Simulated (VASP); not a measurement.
# Ga3As2P (I-4m2) in VASP: single point with LDA

Aim: the single point of Ga3As2P with LDA.

Everything below comes from runs of VASP 6.6.1. Logs are shortened: lines on timing, memory, paths and dates and some standing lists are left out, and cuts for length are marked.

## 1. The cell of the first run

The structure is tetragonal, space group I-4m2 (No. 119). The conventional cell has a = 4.003 Å, b = 4.003 Å, c = 17.008 Å, α = 90.00°, β = 90.00°, γ = 90.00°. Ga (site symmetry 2mm) has 2 P at 2.41 Å and 2 As at 2.47 Å within 3.2 Å. Ga (site symmetry -4m2) has 4 As at 2.47 Å within 3.3 Å. P (site symmetry -4m2) has 4 Ga at 2.41 Å within 3.2 Å. As (site symmetry 2mm) has 4 Ga at 2.47 Å within 3.3 Å.

## 2. Single point, LDA

Input file POSCAR:

```
Ga3As2P
1.0
   -2.0016101104      2.0016101104      8.5041398348
    2.0016101104     -2.0016101104      8.5041398348
    2.0016101104      2.0016101104     -8.5041398348
Ga P As
3 1 2
Direct
    0.8292765375      0.8292765375      0.0000000000
    0.5000000000      0.5000000000      0.0000000000
    0.1707234625      0.1707234625      0.0000000000
    0.2500000000      0.7500000000      0.5000000000
    0.5853228252      0.0853228252      0.5000000000
    0.9146771748      0.4146771748      0.5000000000
```

Input file INCAR.step1:

```
SYSTEM = Ga3As2P
PREC = Accurate ; ENCUT = 400
EDIFF = 1E-6 ; ISMEAR = 0
SIGMA = 0.02 ; LREAL = .False.
LASPH = .True. ; NELM = 120
ALGO = Normal ; ISIF = 2
LWAVE = .False. ; LCHARG = .True.
NBANDS = 36 ; GGA_COMPAT = .False.
NEDOS = 2001 ; LORBIT = 11
```

Input file KPOINTS.step1:

```
regular mesh
0
Gamma
  12 12 12
  0 0 0
```

Input file INCAR.step2:

```
SYSTEM = Ga3As2P
PREC = Accurate ; ENCUT = 400
EDIFF = 1E-6 ; ISMEAR = -5
SIGMA = 0.02 ; LREAL = .False.
LASPH = .True. ; NELM = 120
ALGO = Normal ; ISIF = 2
LWAVE = .False. ; LCHARG = .False.
LORBIT = 11 ; NBANDS = 36
NEDOS = 2001 ; ICHARG = 11
GGA_COMPAT = .False.
```

Input file KPOINTS.step2:

```
regular mesh
0
Gamma
  18 18 18
  0 0 0
```

Potentials or basis: VASP PAW LDA potentials, release 64 (Ga_d, P, As).

The run is started by

```
> cat potpaw_LDA.64/Ga_d/POTCAR potpaw_LDA.64/P/POTCAR potpaw_LDA.64/As/POTCAR > POTCAR
> cp INCAR.step1 INCAR
> cp KPOINTS.step1 KPOINTS
> mpirun -np 1 vasp_std > vasp.out
> cp INCAR.step2 INCAR
> cp KPOINTS.step2 KPOINTS
> mpirun -np 1 vasp_std > vasp.out
```

OUTCAR:

```text
SYSTEM = Ga3As2P
   PREC = Accurate
   ENCUT = 400
   EDIFF = 1E-6
   ISMEAR = -5
   LREAL = .False.
   LASPH = .True.
   NELM = 120
   ISIF = 2
   LORBIT = 11
   ICHARG = 11

 ion  position               nearest neighbor table
   1  0.829  0.829  0.000-   4 2.41   4 2.41   6 2.47   6 2.47
   2  0.500  0.500  0.000-   6 2.47   5 2.47   5 2.47   6 2.47
   3  0.171  0.171  0.000-   4 2.41   4 2.41   5 2.47   5 2.47
   4  0.250  0.750  0.500-   1 2.41   3 2.41   1 2.41   3 2.41
   5  0.585  0.085  0.500-   2 2.47   2 2.47   3 2.47   3 2.47
   6  0.915  0.415  0.500-   2 2.47   2 2.47   1 2.47   1 2.47

  LATTYP: Found a body centered tetragonal cell.
 ALAT       =     4.0032202208
 C/A-ratio  =     4.2486495200

  Lattice vectors:

 A1 = (  -2.0016101104,   2.0016101104,   8.5041398348)
 A2 = (   2.0016101104,  -2.0016101104,   8.5041398348)
 A3 = (   2.0016101104,   2.0016101104,  -8.5041398348)

Analysis of symmetry for initial positions (statically):
=====================================================================
 Subroutine PRICEL returns:
 Original cell was already a primitive cell.

 Routine SETGRP: Setting up the symmetry group for a
 body centered tetragonal supercell.

 Subroutine GETGRP returns: Found  8 space group operations
 (whereof  8 operations were pure point group operations)
 out of a pool of 16 trial point group operations.

The static configuration has the point symmetry D_2d.

Analysis of symmetry for dynamics (positions and initial velocities):
=====================================================================
 Subroutine PRICEL returns:
 Original cell was already a primitive cell.

 Routine SETGRP: Setting up the symmetry group for a
 body centered tetragonal supercell.

 Subroutine GETGRP returns: Found  8 space group operations
 (whereof  8 operations were pure point group operations)
 out of a pool of 16 trial point group operations.

The dynamic configuration has the point symmetry D_2d.

 Subroutine INISYM returns: Found  8 space group operations
 (whereof  8 operations are pure point group operations),
 and found     1 'primitive' translations

----------------------------------------------------------------------------------------

                                     Primitive cell

  volume of cell :     136.2854

  direct lattice vectors                    reciprocal lattice vectors
    -2.001610110  2.001610110  8.504139835     0.000000000  0.249798898  0.058794894
     2.001610110 -2.001610110  8.504139835     0.249798898  0.000000000  0.058794894
     2.001610110  2.001610110 -8.504139835     0.249798898  0.249798898  0.000000000

  length of vectors
     8.962883487  8.962883487  8.962883487     0.256624880  0.256624880  0.353268990

  position of ions in fractional coordinates (direct lattice)
     0.829276538  0.829276538  0.000000000
     0.500000000  0.500000000  0.000000000
     0.170723462  0.170723462  0.000000000
     0.250000000  0.750000000  0.500000000
     0.585322825  0.085322825  0.500000000
     0.914677175  0.414677175  0.500000000

  ion indices of the primitive-cell ions
   primitive index   ion index
                 1           1
                 2           2
                 3           3
                 4           4
                 5           5
                 6           6

----------------------------------------------------------------------------------------

 KPOINTS: regular mesh

Automatic generation of k-mesh.
 Grid dimensions read from file:
 generate k-points for:   18   18   18

 Generating k-lattice:

  Cartesian coordinates                     Fractional coordinates (reciprocal lattice)
     0.000000000  0.013877717  0.003266383     0.055555556 -0.000000000  0.000000000
     0.013877717  0.000000000  0.003266383    -0.000000000  0.055555556  0.000000000
     0.013877717  0.013877717  0.000000000     0.000000000  0.000000000  0.055555556

  Length of vectors
     0.014256938  0.014256938  0.019626055

  Shift w.r.t. Gamma in fractional coordinates (k-lattice)
     0.000000000  0.000000000  0.000000000

 TETIRR: Found   7414 inequivalent tetrahedra from    34992

 Subroutine IBZKPT returns following result:
 ===========================================

 Found    480 irreducible k-points:

 Following reciprocal coordinates:
            Coordinates               Weight
  0.000000  0.000000  0.000000      1.000000
  0.055556  0.000000 -0.000000      8.000000
  0.111111  0.000000 -0.000000      8.000000
  0.166667  0.000000  0.000000      8.000000
  0.222222  0.000000 -0.000000      8.000000
  0.277778  0.000000 -0.000000      8.000000
[... 16 lines left out ...]
 -0.277778  0.055556  0.000000     16.000000
 -0.222222  0.055556  0.000000     16.000000
 [... further k-points ...]
   k-points           NKPTS =    480   k-points in BZ     NKDIM =    480   number of bands    NBANDS=     36
   number of dos      NEDOS =   2001   number of ions     NIONS =      6
   total plane-waves  NPLWV = 216000
   dimension x,y,z NGX =    60 NGY =   60 NGZ =   60
   dimension x,y,z NGXF=   120 NGYF=  120 NGZF=  120
   ions per type =               3   1   2
   NGX,Y,Z   is equivalent  to a cutoff of  11.13, 11.13, 11.13 a.u.
   NGXF,Y,Z  is equivalent  to a cutoff of  22.26, 22.26, 22.26 a.u.
 SYSTEM =  Ga3As2P
   PREC   = accura    normal or accurate (medium, high low for compatibility)
   ISTART =      0    job   : 0-new  1-cont  2-samecut
   ICHARG =     11    charge: 1-file 2-atom 10-const
   ISPIN  =      1    spin polarized calculation?
   LNONCOLLINEAR =      F non collinear calculations
   LSORBIT =      F    spin-orbit coupling
   LASPH  =      T    aspherical Exc in radial PAW
   ENCUT  =  400.0 eV  29.40 Ry    5.42 a.u.  14.62 14.62 14.62*2*pi/ulx,y,z
   NELM   =    120;   NELMIN=  2; NELMDL=  0     # of ELM steps
   EDIFF  = 0.1E-05   stopping-criterion for ELM
   LREAL  =      F    real-space projection
   EDIFFG = 0.1E-04   stopping-criterion for IOM
   NSW    =      0    number of steps for IOM
   IBRION =     -1    ionic relax: 0-MD 1-quasi-New 2-CG
   NFREE  =      0    steps in history (QN), initial steepest desc. (CG)
   ISIF   =      2    stress and relaxation
   ISYM   =      2    0-nonsym 1-usesym 2-fastsym
   POTIM  = 0.5000    time-step for ionic-motion
   TEBEG  =    0.0;   TEEND  =   0.0 temperature during run
   PSTRESS=    0.0 pullay stress
   NELECT =      54.0000    total number of electrons
   NUPDOWN=      -1.0000    fix difference up-down
   EMIN   =  10.00;   EMAX   =-10.00  energy-range for DOS
   EFERMI =   0.00;   METHOD = LEGACY
   ISMEAR =    -5;   SIGMA  =   0.02  broadening in eV -4-tet -1-fermi 0-gaus
   EFERMI_NEDOS =   21; number of points for ismear=-14 and -15
   IALGO  =     38    algorithm
   IMIX   =      4    mixing-type and parameters
     AMIX     =   0.40;   BMIX     =  1.00
     AMIX_MAG =   1.60;   BMIX_MAG =  1.00
  volume/ion in A,a.u.               =      22.71       153.28
  Fermi-wavevector in a.u.,A,eV,Ry     =   1.202420  2.272245 19.671501  1.445815
  Thomas-Fermi vector in A             =   2.338202
   LORBIT       =     11    0 simple, 1 ext, 2 COOP (PROOUT), +10 PAW based schemes
   GGA     = CA    functional components
   LHFCALC =     F    Hartree Fock is set to
   AEXX    =    0.0000 exact exchange contribution
   IVDW    =     0    specifies the selected vdW correction
   LEPSILON=     F    determine dielectric tensor
   LRPA    =     F    only Hartree local field effects (RPA)
 non-spin polarized calculation
 Fermi weights with tetrahedron method with Bloechl corrections
  energy-cutoff  :      400.00
  volume of cell :      136.29
 maximum number of plane-waves:      2531

 number of electron      53.9999992 magnetization

 Free energy of the ion-electron system (eV)
  ---------------------------------------------------
  ext. energy  EPLUGINS =         0.00000000
  ---------------------------------------------------
  free energy    TOTEN  =       -29.56274552 eV

  energy without entropy =      -29.56274552  energy(sigma->0) =      -29.56274552

 E-fermi :   3.6627     XC(G=0):  -9.8137

 val. band max:        3.6516706619   @ k =   0.0000   0.0000   0.0000
 cond. band min:       4.0535813437   @ k =   0.0000   0.0000   0.0000
 fundamental gap:      0.4019106818
 Fermi energy:         3.6626841121

 k-point     1 :       0.0000    0.0000    0.0000
  band No.  band energies     occupation
      1     -11.2491      2.00000
      2     -11.2290      2.00000
      3     -11.1714      2.00000
      4     -11.1714      2.00000
      5     -11.1608      2.00000
      6     -11.1400      2.00000
[... 28 lines left out ...]
     35       7.3973      0.00000
     36      11.1768      0.00000

 k-point     2 :       0.0556    0.0000   -0.0000
  band No.  band energies     occupation
      1     -11.2487      2.00000
      2     -11.2285      2.00000
      3     -11.1727      2.00000
      4     -11.1711      2.00000
      5     -11.1602      2.00000
      6     -11.1406      2.00000
[... 28 lines left out ...]
     35       7.5000      0.00000
     36      10.8715      0.00000
[... 817 lines left out ...]
     35       9.0033      0.00000
     36       9.3541      0.00000

 k-point    24 :      -0.2222    0.0556    0.0000
  band No.  band energies     occupation
      1     -11.2433      2.00000
      2     -11.2264      2.00000
      3     -11.1919      2.00000
      4     -11.1655      2.00000
      5     -11.1526      2.00000
      6     -11.1475      2.00000
[... 28 lines left out ...]
     35       8.7076      0.00000
     36       9.1776      0.00000

 [... further k-points ...]

------------------------ aborting loop because EDIFF is reached ----------------------------------------

  FORCE on cell =-STRESS in cart. coord.  units (eV):
  Direction    XX          YY          ZZ          XY          YZ          ZX
  --------------------------------------------------------------------------------------
  -------------------------------------------------------------------------------------
  Total       -4.0680063     -4.0680063     -4.1080878      0.0000000      0.0000000      0.0000000
  in kB      -47.8236642    -47.8236642    -48.2948630      0.0000000      0.0000000      0.0000000
  external PRESSURE =     -47.9807305 kB  Pullay stress =       0.0000000 kB

 VOLUME and BASIS-vectors are now :
 -----------------------------------------------------------------------------
  energy-cutoff  :      400.00
  volume of cell :      136.29
      direct lattice vectors                 reciprocal lattice vectors
    -2.001610110  2.001610110  8.504139835     0.000000000  0.249798898  0.058794894
     2.001610110 -2.001610110  8.504139835     0.249798898  0.000000000  0.058794894
     2.001610110  2.001610110 -8.504139835     0.249798898  0.249798898  0.000000000

 POSITION                                       TOTAL-FORCE (eV/Angst)
 -----------------------------------------------------------------------------------
      0.00000      0.00000     14.10457        -0.000000      0.000000      0.031051
      0.00000      0.00000      8.50414         0.000000     -0.000000     -0.000000
      0.00000      0.00000      2.90371        -0.000000      0.000000     -0.031051
      2.00161     -0.00000      4.25207         0.000000     -0.000000      0.000000
      0.00000      2.00161      1.45119         0.000000     -0.000000      0.000039
      0.00000      2.00161      7.05295         0.000000     -0.000000     -0.000039
 -----------------------------------------------------------------------------------
    total drift:                               -0.000000      0.000000      0.000000

  FREE ENERGIE OF THE ION-ELECTRON SYSTEM (eV)
  ---------------------------------------------------
  free  energy   TOTEN  =       -29.5627455248 eV

  energy  without entropy=      -29.5627455248  energy(sigma->0) =      -29.56274552

 total charge

# of ion       s       p       d       tot
------------------------------------------
    1        0.886   0.782   9.992  11.660
    2        0.895   0.777   9.988  11.659
    3        0.886   0.782   9.992  11.660
    4        1.034   1.464   0.000   2.498
    5        1.221   1.573   0.029   2.822
    6        1.221   1.573   0.029   2.822
--------------------------------------------------
tot          6.141   6.951  30.029  43.122
```

Run time: 2.2 h. Hardware: 1 thread of Oxide Virtual Turin-like, shared host; peak memory 1.4 GiB.

What came out:

| Property | Result |
| --- | --- |
| Valence electrons inside the program's atomic spheres | Ga 11.66; P 2.50; As 2.82 |
